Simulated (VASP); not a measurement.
AlRu:

```
Al Ru
1.0
     2.95376    0.00000    0.00000
     0.00000    2.95376    0.00000
     0.00000    0.00000    2.95376
Al Ru
1 1
Direct
  0.00791 0.20298 0.00008
  0.49209 0.29702 0.49992
```

| Quantity | Value |
| --- | --- |
| Program | VASP 6.6.1 |
| Task | relaxation of the atoms |
| Functional | LDA |
| Potentials or basis | VASP PAW LDA potentials, release 64 (Al, Ru_pv) |
| Cutoff | 520 eV |
| k mesh | 12 × 12 × 12 |
| Occupations | gaussian, width 0.15 eV |
| Spin | no spin polarisation |

At the start: pressure 71.3 GPa; volume 12.89 Å³/atom.

How do energy, volume and symmetry change on relaxing?

Over 17 steps the energy falls by 2125.9 meV/atom at a fixed cell; space group P4mm (No. 99, to 0.1 Å) before, Pm-3m (No. 221, to 0.1 Å).

The path:
| step | energy change (eV) | largest force (eV/Å) | pressure (GPa) |
| --- | --- | --- | --- |
| 1 | 0.0000 | 3.6955 | 71.33 |
| 2 | -1.2228 | 6.2680 | 53.02 |
| 3 | -2.6887 | 4.7474 | 29.85 |
| 4 | -2.6886 | 6.6426 | 28.42 |
| 5 | -2.9937 | 5.3412 | 23.71 |
| 6 | -3.4262 | 3.5612 | 16.65 |
| 7 | -3.4473 | 3.5242 | 16.26 |
| 8 | -3.7033 | 2.9534 | 11.39 |
| 9 | -4.1701 | 1.1815 | 2.00 |
| 10 | -3.6285 | 3.5140 | 12.54 |
| 11 | -4.2256 | 0.6654 | 1.01 |
| 12 | -4.2258 | 0.6620 | 1.05 |
| 13 | -4.2411 | 0.4230 | 0.72 |
| 14 | -4.2516 | 0.0507 | 0.53 |
| 15 | -4.2516 | 0.0504 | 0.52 |
| 16 | -4.2517 | 0.0244 | 0.52 |
| 17 | -4.2518 | 0.0091 | 0.52 |

Final structure:
```
Al Ru
1.0
     2.95376    0.00000    0.00000
     0.00000    2.95376    0.00000
     0.00000    0.00000    2.95376
Al Ru
1 1
Direct
  0.00014 0.99987 0.00000
  0.49986 0.50013 0.50000
```

Time and hardware: the LDA relaxation behind this (2 atoms in its input) took 20 min (wall time) on 4 MPI ranks of virtual AMD Turin. Command: `mpirun -np 4 vasp_std > vasp.out`. The host was shared, so the time is rough.
